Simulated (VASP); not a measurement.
Input of a VASP 6.6.1 run:

The input INCAR:

```
SYSTEM = H2O
  ALGO = Normal
  EDIFF = 1E-6
  ENCUT = 520
  GGA = PE
  ISIF = 2
  ISMEAR = 0
  ISYM = 0
  LASPH = .TRUE.
  LCHARG = .FALSE.
  LREAL = .FALSE.
  LWAVE = .FALSE.
  NBANDS = 11
  NELM = 60
  PREC = Accurate
  SIGMA = 0.005
```

Contents of KPOINTS:

```
k-points
0
G
  1 1 1
  0 0 0
```

Contents of POSCAR:

```
H2O
1.0
   15.0000000000      0.0000000000      0.0000000000
    0.0000000000     15.5000000000      0.0000000000
    0.0000000000      0.0000000000     16.0000000000
O H
1 2
Direct
    0.5000921038      0.4799344645      0.4844984690
    0.5508548988      0.5114516417      0.5062921511
    0.4490529973      0.5086138938      0.5092093798
```

Potentials or basis: VASP PAW PBE potentials, release 64 (O, H).

Launch:

```sh
$ cat potpaw_PBE.64/O/POTCAR potpaw_PBE.64/H/POTCAR > POTCAR
$ mpirun -np 1 vasp_gam > vasp.out
```

(1) Estimate the largest force.

(2) Predict the gap between the frontier levels.

Results:

(1) 0.132 eV/Å.

(2) 6.23 eV.

The PBE single point behind this (3 atoms in its input) took 4 min of wall time on one MPI rank of Intel Xeon Platinum 8124M (Skylake/Cascade Lake). The host was shared, so the time is rough.
